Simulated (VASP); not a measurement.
# Mg2BeS3 (Cmc2_1) in VASP: notebook

The runs below take Mg2BeS3 through single point, with r2SCAN.

All numbers are computed with VASP 6.6.1; they aren't measurements. Logs are shortened: lines on timing, memory, paths and dates and some standing lists are left out, and cuts for length are marked.

### 1 The cell of the first run

The structure is orthorhombic, space group Cmc2_1 (No. 36). Conventional cell: a = 11.597 Å, b = 6.691 Å, c = 6.134 Å, α = 90.00°, β = 90.00°, γ = 90.00°. Mg (site symmetry 1) has 4 S at 2.46 to 2.47 Å within 3.2 Å. Be (site symmetry m) has 4 S at 2.13 to 2.15 Å within 2.8 Å. Within 2.8 Å of S (site symmetry 1) lie 1 Be at 2.13 Å and 3 Mg at 2.46 to 2.47 Å. S (site symmetry m) has 2 Be at 2.13 to 2.15 Å and 2 Mg at 2.46 Å within 2.8 Å.

### 2 Single point, r2SCAN

POSCAR reads:

```
Mg2BeS3
1.0
    5.7984597599     -3.3455105439      0.0000000000
    5.7984597599      3.3455105439      0.0000000000
    0.0000000000      0.0000000000      6.1337006430
Mg Be S
4 2 6
Direct
    0.4888516806      0.8340839998      0.9983579375
    0.5111483194      0.1659160002      0.4983579375
    0.1659160002      0.5111483194      0.9983579375
    0.8340839998      0.4888516806      0.4983579375
    0.1559791056      0.8440208944      0.4954658061
    0.8440208944      0.1559791056      0.9954658061
    0.1661090979      0.5340104355      0.5968206720
    0.4659895645      0.8338909021      0.5968206720
    0.8690968861      0.1309031139      0.6461769750
    0.8338909021      0.4659895645      0.0968206720
    0.5340104355      0.1661090979      0.0968206720
    0.1309031139      0.8690968861      0.1461769750
```

INCAR.step1 reads:

```
SYSTEM = Mg2BeS3
PREC = Accurate ; ENCUT = 660
ISMEAR = 0 ; SIGMA = 0.02
LREAL = .False. ; LASPH = .True.
NELM = 120 ; NBANDS = 36
GGA = PE ; ALGO = Normal
EDIFF = 1E-5 ; LWAVE = .True.
LCHARG = .False. ; GGA_COMPAT = .False.
```

INCAR.step2 reads:

```
SYSTEM = Mg2BeS3
PREC = Accurate ; ENCUT = 660
EDIFF = 1E-6 ; ISMEAR = 0
SIGMA = 0.02 ; LREAL = .False.
LASPH = .True. ; NELM = 120
ALGO = Normal ; ISIF = 2
LWAVE = .False. ; LCHARG = .False.
METAGGA = R2SCAN ; LMIXTAU = .True.
NBANDS = 36 ; ISTART = 1
GGA_COMPAT = .False.
```

KPOINTS reads:

```
Automatic mesh
0
Gamma
  4 4 4
  0 0 0
```

Potentials or basis: VASP PAW PBE potentials, release 64 (Mg, Be, S).

Command:

```console
> cat potpaw_PBE.64/Mg/POTCAR potpaw_PBE.64/Be/POTCAR potpaw_PBE.64/S/POTCAR > POTCAR
> cp INCAR.step1 INCAR
> mpirun -np 1 vasp_std > vasp.out
> cp INCAR.step2 INCAR
> mpirun -np 1 vasp_std > vasp.out
```

OUTCAR:

```text
SYSTEM = Mg2BeS3
   PREC = Accurate
   ENCUT = 660
   EDIFF = 1E-6
   ISMEAR = 0
   LREAL = .False.
   LASPH = .True.
   NELM = 120
   ISIF = 2
   METAGGA = R2SCAN
   ISTART = 1

 ion  position               nearest neighbor table
   1  0.489  0.834  0.998-  12 2.46  11 2.46  10 2.46   8 2.47
   2  0.511  0.166  0.498-   9 2.46   8 2.46   7 2.46  11 2.47
   3  0.166  0.511  0.998-  12 2.46  10 2.46  11 2.46   7 2.47
   4  0.834  0.489  0.498-   9 2.46   7 2.46   8 2.46  10 2.47
   5  0.156  0.844  0.495-   9 2.13   8 2.13   7 2.13  12 2.15
   6  0.844  0.156  0.995-  12 2.13  11 2.13  10 2.13   9 2.15
   7  0.166  0.534  0.597-   5 2.13   4 2.46   2 2.46   3 2.47
   8  0.466  0.834  0.597-   5 2.13   2 2.46   4 2.46   1 2.47
   9  0.869  0.131  0.646-   5 2.13   6 2.15   2 2.46   4 2.46
  10  0.834  0.466  0.097-   6 2.13   3 2.46   1 2.46   4 2.47
  11  0.534  0.166  0.097-   6 2.13   1 2.46   3 2.46   2 2.47
  12  0.131  0.869  0.146-   6 2.13   5 2.15   1 2.46   3 2.46

  LATTYP: Found a base centered orthorhombic cell.
 ALAT       =     6.6910210878
 B/A-ratio  =     1.7332062428
 C/A-ratio  =     0.9167062191

  Lattice vectors:

 A1 = (  -5.7984597599,  -3.3455105439,   0.0000000000)
 A2 = (   5.7984597599,  -3.3455105439,   0.0000000000)
 A3 = (   0.0000000000,   0.0000000000,   6.1337006430)

Analysis of symmetry for initial positions (statically):
=====================================================================
 Subroutine PRICEL returns:
 Original cell was already a primitive cell.

 Routine SETGRP: Setting up the symmetry group for a
 base centered orthorhombic supercell.

 Subroutine GETGRP returns: Found  4 space group operations
 (whereof  2 operations were pure point group operations)
 out of a pool of  8 trial point group operations.

The static configuration has the point symmetry C_1h.
 The point group associated with its full space group is C_2v.

Analysis of symmetry for dynamics (positions and initial velocities):
=====================================================================
 Subroutine PRICEL returns:
 Original cell was already a primitive cell.

 Routine SETGRP: Setting up the symmetry group for a
 base centered orthorhombic supercell.

 Subroutine GETGRP returns: Found  4 space group operations
 (whereof  2 operations were pure point group operations)
 out of a pool of  8 trial point group operations.

The dynamic configuration has the point symmetry C_1h.
 The point group associated with its full space group is C_2v.

 Subroutine INISYM returns: Found  4 space group operations
 (whereof  2 operations are pure point group operations),
 and found     1 'primitive' translations

----------------------------------------------------------------------------------------

                                     Primitive cell

  volume of cell :     237.9730

  direct lattice vectors                    reciprocal lattice vectors
     5.798459760 -3.345510544  0.000000000     0.086229796 -0.149454020  0.000000000
     5.798459760  3.345510544  0.000000000     0.086229796  0.149454020  0.000000000
     0.000000000  0.000000000  6.133700643     0.000000000  0.000000000  0.163033715

  length of vectors
     6.694369006  6.694369006  6.133700643     0.172545883  0.172545883  0.163033715

  position of ions in fractional coordinates (direct lattice)
     0.488851681  0.834084000  0.998357938
     0.511148319  0.165916000  0.498357938
     0.165916000  0.511148319  0.998357938
     0.834084000  0.488851681  0.498357938
     0.155979106  0.844020894  0.495465806
     0.844020894  0.155979106  0.995465806
     0.166109098  0.534010436  0.596820672
     0.465989564  0.833890902  0.596820672
     0.869096886  0.130903114  0.646176975
     0.833890902  0.465989564  0.096820672
     0.534010436  0.166109098  0.096820672
     0.130903114  0.869096886  0.146176975

  ion indices of the primitive-cell ions
   primitive index   ion index
                 1           1
                 2           2
                 3           3
                 4           4
                 5           5
                 6           6
                 7           7
                 8           8
                 9           9
                10          10
                11          11
                12          12

----------------------------------------------------------------------------------------

 KPOINTS: Automatic mesh

Automatic generation of k-mesh.
 Grid dimensions read from file:
 generate k-points for:    4    4    4

 Generating k-lattice:

  Cartesian coordinates                     Fractional coordinates (reciprocal lattice)
     0.021557449 -0.037363505  0.000000000     0.250000000  0.000000000  0.000000000
     0.021557449  0.037363505  0.000000000     0.000000000  0.250000000  0.000000000
     0.000000000  0.000000000  0.040758429     0.000000000  0.000000000  0.250000000

  Length of vectors
     0.043136471  0.043136471  0.040758429

  Shift w.r.t. Gamma in fractional coordinates (k-lattice)
     0.000000000  0.000000000  0.000000000

 Subroutine IBZKPT returns following result:
 ===========================================

 Found     21 irreducible k-points:

 Following reciprocal coordinates:
            Coordinates               Weight
  0.000000  0.000000  0.000000      1.000000
  0.250000 -0.000000  0.000000      4.000000
  0.500000 -0.000000  0.000000      2.000000
  0.250000  0.250000  0.000000      2.000000
  0.500000  0.250000  0.000000      4.000000
 -0.250000  0.250000  0.000000      2.000000
[... 13 lines left out ...]
 -0.250000  0.250000  0.500000      2.000000
  0.500000  0.500000  0.500000      1.000000
   k-points           NKPTS =     21   k-points in BZ     NKDIM =     21   number of bands    NBANDS=     36
   number of dos      NEDOS =    301   number of ions     NIONS =     12
   total plane-waves  NPLWV = 169344
   dimension x,y,z NGX =    56 NGY =   56 NGZ =   54
   dimension x,y,z NGXF=   112 NGYF=  112 NGZF=  108
   ions per type =               4   2   6
   NGX,Y,Z   is equivalent  to a cutoff of  13.91, 13.91, 14.64 a.u.
   NGXF,Y,Z  is equivalent  to a cutoff of  27.81, 27.81, 29.27 a.u.
 SYSTEM =  Mg2BeS3
   PREC   = accura    normal or accurate (medium, high low for compatibility)
   ISTART =      1    job   : 0-new  1-cont  2-samecut
   ICHARG =      0    charge: 1-file 2-atom 10-const
   ISPIN  =      1    spin polarized calculation?
   LNONCOLLINEAR =      F non collinear calculations
   LSORBIT =      F    spin-orbit coupling
   LASPH  =      T    aspherical Exc in radial PAW
   ENCUT  =  660.0 eV  48.51 Ry    6.96 a.u.  14.02 14.02 12.85*2*pi/ulx,y,z
   NELM   =    120;   NELMIN=  2; NELMDL=  0     # of ELM steps
   EDIFF  = 0.1E-05   stopping-criterion for ELM
   LREAL  =      F    real-space projection
   EDIFFG = 0.1E-04   stopping-criterion for IOM
   NSW    =      0    number of steps for IOM
   IBRION =     -1    ionic relax: 0-MD 1-quasi-New 2-CG
   NFREE  =      0    steps in history (QN), initial steepest desc. (CG)
   ISIF   =      2    stress and relaxation
   ISYM   =      2    0-nonsym 1-usesym 2-fastsym
   POTIM  = 0.5000    time-step for ionic-motion
   TEBEG  =    0.0;   TEEND  =   0.0 temperature during run
   PSTRESS=    0.0 pullay stress
   NELECT =      48.0000    total number of electrons
   NUPDOWN=      -1.0000    fix difference up-down
   EMIN   =  10.00;   EMAX   =-10.00  energy-range for DOS
   EFERMI =   0.00;   METHOD = LEGACY
   ISMEAR =     0;   SIGMA  =   0.02  broadening in eV -4-tet -1-fermi 0-gaus
   EFERMI_NEDOS =   21; number of points for ismear=-14 and -15
   IALGO  =     38    algorithm
   IMIX   =      4    mixing-type and parameters
     AMIX     =   0.40;   BMIX     =  1.00
     AMIX_MAG =   1.60;   BMIX_MAG =  1.00
  volume/ion in A,a.u.               =      19.83       133.83
  Fermi-wavevector in a.u.,A,eV,Ry     =   0.960092  1.814310 12.541524  0.921776
  Thomas-Fermi vector in A             =   2.089345
   LORBIT       =      0    0 simple, 1 ext, 2 COOP (PROOUT), +10 PAW based schemes
   METAGGA = R2SCAN    functional components
   LHFCALC =     F    Hartree Fock is set to
   AEXX    =    0.0000 exact exchange contribution
   IVDW    =     0    specifies the selected vdW correction
   LEPSILON=     F    determine dielectric tensor
   LRPA    =     F    only Hartree local field effects (RPA)
 non-spin polarized calculation
 Gauss-broadening in eV      SIGMA  =   0.02
  energy-cutoff  :      660.00
  volume of cell :      237.97
 maximum number of plane-waves:      9190
   NGX = 29   NGY = 29   NGZ = 25

 number of electron      47.9999998 magnetization

 Free energy of the ion-electron system (eV)
  ---------------------------------------------------
  ext. energy  EPLUGINS =         0.00000000
  ---------------------------------------------------
  free energy    TOTEN  =       -91.03582401 eV

  energy without entropy =      -91.03582401  energy(sigma->0) =      -91.03582401

 E-fermi :   1.8843     XC(G=0):  -9.1529

 val. band max:        1.7546687480   @ k =   0.0000   0.0000   0.0000
 cond. band min:       6.1722388908   @ k =   0.0000   0.0000   0.0000
 fundamental gap:      4.4175701428
 Fermi energy:         1.8843296557

 k-point     1 :       0.0000    0.0000    0.0000
  band No.  band energies     occupation
      1     -10.8899      2.00000
      2      -9.8509      2.00000
      3      -9.6719      2.00000
      4      -9.6498      2.00000
      5      -9.5814      2.00000
      6      -9.5728      2.00000
[... 28 lines left out ...]
     35      10.1450      0.00000
     36      10.1622      0.00000
[... 749 lines left out ...]
      6      -9.6753      2.00000
[... 28 lines left out ...]
     35       9.2503      0.00000
     36       9.2503      0.00000

------------------------ aborting loop because EDIFF is reached ----------------------------------------

  FORCE on cell =-STRESS in cart. coord.  units (eV):
  Direction    XX          YY          ZZ          XY          YZ          ZX
  --------------------------------------------------------------------------------------
  -------------------------------------------------------------------------------------
  Total       -1.6020311     -1.6446937     -1.4325549      0.0000000      0.0000000      0.0000000
  in kB      -10.7858385    -11.0730687     -9.6448222      0.0000000      0.0000000      0.0000000
  external PRESSURE =     -10.5012431 kB  Pullay stress =       0.0000000 kB

 VOLUME and BASIS-vectors are now :
 -----------------------------------------------------------------------------
  energy-cutoff  :      660.00
  volume of cell :      237.97
      direct lattice vectors                 reciprocal lattice vectors
     5.798459760 -3.345510544  0.000000000     0.086229796 -0.149454020  0.000000000
     5.798459760  3.345510544  0.000000000     0.086229796  0.149454020  0.000000000
     0.000000000  0.000000000  6.133700643     0.000000000  0.000000000  0.163033715

 POSITION                                       TOTAL-FORCE (eV/Angst)
 -----------------------------------------------------------------------------------
      7.67099      1.15498      6.12363         0.004321     -0.002580     -0.011189
      3.92593     -1.15498      3.05678        -0.004321      0.002580     -0.011189
      3.92593      1.15498      6.12363        -0.004321     -0.002580     -0.011189
      7.67099     -1.15498      3.05678         0.004321      0.002580     -0.011189
      5.79846      2.30185      3.03904        -0.000000      0.002955     -0.004484
      5.79846     -2.30185      6.10589        -0.000000     -0.002955     -0.004484
      4.05961      1.23082      3.66072        -0.109355     -0.062263      0.055546
      7.53730      1.23082      3.66072         0.109355     -0.062263      0.055546
      5.79846     -2.46964      3.96346        -0.000000      0.104387     -0.084231
      7.53730     -1.23082      0.59387         0.109355      0.062263      0.055546
      4.05961     -1.23082      0.59387        -0.109355      0.062263      0.055546
      5.79846      2.46964      0.89661        -0.000000     -0.104387     -0.084231
 -----------------------------------------------------------------------------------
    total drift:                                0.000000      0.000000      0.000211

  FREE ENERGIE OF THE ION-ELECTRON SYSTEM (eV)
  ---------------------------------------------------
  free  energy   TOTEN  =       -91.0358240096 eV

  energy  without entropy=      -91.0358240096  energy(sigma->0) =      -91.03582401
```

It took 14 min on 1 thread of Oxide Virtual Turin-like, shared host; peak memory 0.55 GiB.

Results:

| Item | Value |
| --- | --- |
| Free energy | -91.0358 eV |
| Pressure | -1.1 GPa |
| Largest force | 0.138 eV/Å |
| Band gap on the k mesh | 4.42 eV |

Forces on the atoms (eV/Å):
```
Mg   0.004 -0.003 -0.011
Mg  -0.004  0.003 -0.011
Mg  -0.004 -0.003 -0.011
Mg   0.004  0.003 -0.011
Be   0.000  0.003 -0.004
Be   0.000 -0.003 -0.004
S   -0.109 -0.062  0.056
S    0.109 -0.062  0.056
S    0.000  0.104 -0.084
S    0.109  0.062  0.056
S   -0.109  0.062  0.056
S    0.000 -0.104 -0.084
```

Caveat: the PAW data sets were made with another functional, which shifts forces and pressure a little. A k mesh can miss the band edges.

### 3 Single point, r2SCAN

POSCAR is that of step 2.

INCAR.step1 reads:

```
PREC     = Accurate       # precision mode
ENCUT    = 660            # plane-wave cutoff, eV
ISMEAR   = 0              # smearing method
SIGMA    = 0.02           # smearing width, eV
LREAL    = F              # projectors in reciprocal space
LASPH    = T              # aspherical terms in the spheres
NELM     = 120            # most SCF steps
NBANDS   = 36             # bands
GGA      = PE             # functional
ALGO     = Normal         # electronic algorithm
EDIFF    = 1E-5           # SCF threshold, eV
LWAVE    = T              # write WAVECAR
LCHARG   = F              # write CHGCAR
GGA_COMPAT= F
```

INCAR.step2 reads:

```
PREC     = Accurate       # precision mode
ENCUT    = 660            # plane-wave cutoff, eV
EDIFF    = 1E-6           # SCF threshold, eV
ISMEAR   = 0              # smearing method
SIGMA    = 0.02           # smearing width, eV
LREAL    = F              # projectors in reciprocal space
LASPH    = T              # aspherical terms in the spheres
NELM     = 120            # most SCF steps
ALGO     = Normal         # electronic algorithm
ISIF     = 2              # what is computed and relaxed
LWAVE    = F              # write WAVECAR
LCHARG   = F              # write CHGCAR
METAGGA  = R2SCAN         # meta-GGA
LMIXTAU  = T            
NBANDS   = 36             # bands
ISTART   = 1            
GGA_COMPAT= F
```

KPOINTS reads:

```
regular mesh
0
Gamma
  4 4 4
```

Potentials or basis: VASP PAW PBE potentials, release 64 (Mg, Be, S).

Command:

```console
> cat potpaw_PBE.64/Mg/POTCAR potpaw_PBE.64/Be/POTCAR potpaw_PBE.64/S/POTCAR > POTCAR
> cp INCAR.step1 INCAR
> mpirun -np 1 vasp_std > vasp.out
> cp INCAR.step2 INCAR
> mpirun -np 1 vasp_std > vasp.out
```

Run time: 15 min. Hardware: 1 thread of Oxide Virtual Turin-like, shared host; peak memory 0.55 GiB.

It converged, with:

```
Free energy            : -91.0358 eV
Pressure               : -1.1 GPa
Largest force          : 0.138 eV/Å
Band gap on the k mesh : 4.42 eV
```

Forces in eV/Å, atoms in the order of the input:
```
Mg   0.004 -0.003 -0.011
Mg  -0.004  0.003 -0.011
Mg  -0.004 -0.003 -0.011
Mg   0.004  0.003 -0.011
Be   0.000  0.003 -0.004
Be   0.000 -0.003 -0.004
S   -0.109 -0.062  0.056
S    0.109 -0.062  0.056
S    0.000  0.104 -0.084
S    0.109  0.062  0.056
S   -0.109  0.062  0.056
S    0.000 -0.104 -0.084
```

Stress tensor (GPa, compression positive):
```
-1.08  0.00  0.00
 0.00 -1.11  0.00
 0.00  0.00 -0.96
```

Levels at points of the mesh, in eV from the valence-band top:
```tsv
k point	band 20	band 21	band 22	band 23	band 24	band 25	band 26	band 27	band 28	band 29
(0.00, 0.00, 0.00)	-0.72	-0.69	-0.13	-0.13	0.00	4.42	4.87	4.98	5.20	6.60
(0.50, 0.00, 0.00)	-0.73	-0.72	-0.58	-0.48	-0.42	4.96	5.45	5.95	6.06	6.38
(0.50, 0.50, 0.00)	-1.06	-0.55	-0.52	-0.43	-0.43	4.70	5.64	6.18	6.19	6.21
(0.00, 0.00, 0.50)	-0.55	-0.47	-0.47	-0.34	-0.34	5.36	5.36	6.06	6.06	6.58
(0.50, 0.00, 0.50)	-0.96	-0.76	-0.76	-0.67	-0.67	4.92	4.92	5.78	5.78	6.36
(0.50, 0.50, 0.50)	-1.04	-0.84	-0.84	-0.57	-0.57	5.00	5.00	5.69	5.69	6.31
```

Caveat: the PAW data sets were made with another functional, which shifts forces and pressure a little. A k mesh can miss the band edges.
